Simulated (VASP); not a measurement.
Write the native input for VASP 6.6.1 that does the following.

```
Task                   : single point
Functional             : LDA
Potentials or basis    : VASP PAW LDA potentials, release 64 (Ta_pv)
Cutoff                 : 520 eV
k mesh                 : 22 × 22 × 22
Occupations            : gaussian, width 0.15 eV
Spin                   : no spin polarisation
Dipole correction      : no
Further INCAR settings : ALGO = Fast; EDIFF = 1e-06; NBANDS = 12
```

The structure of Ta lies in POSCAR:

```
Ta
1.0
   -2.4272295031      1.7337353594      1.7337353594
    1.7337353594     -2.4272295031      1.7337353594
    1.7337353594      1.7337353594     -2.4272295031
Ta
1
Direct
    0.0000000000      0.0000000000      0.0000000000
```

This cell differs from its parent crystal: ratio of the length along [111] to the lengths across it x 0.5, volume and fractional coordinates fixed.

One way to write it, as run:

INCAR

```
  ALGO = Fast
  EDIFF = 1E-6
  ENCUT = 520
  ISIF = 2
  ISMEAR = 0
  LASPH = True
  LCHARG = False
  LREAL = False
  LWAVE = False
  NBANDS = 12
  NELM = 80
  PREC = Accurate
  SIGMA = 0.15
```

KPOINTS

```
k-points
0
Gamma
  22 22 22
```

Potentials or basis: VASP PAW LDA potentials, release 64 (Ta_pv).

Launch:

```bash
$ cat potpaw_LDA.64/Ta_pv/POTCAR > POTCAR
$ mpirun -np 1 vasp_std > vasp.out
```

Results of the run:

```json
{
 "Pressure": "158.3 GPa",
 "Band gap on the k mesh": "zero (an odd number of electrons rules out a gap without spin polarisation)"
}
```

Caveat: atoms lie so close that the PAW spheres overlap strongly, which falsifies energies and pressures; the cell stands under pressure; spin-orbit coupling is left out, which moves the levels of the heavy elements.

Run time: 120 s on 1 thread of Intel(R) Xeon(R) 6975P-C (Granite Rapids), on a shared host, peak memory 0.32 GiB.
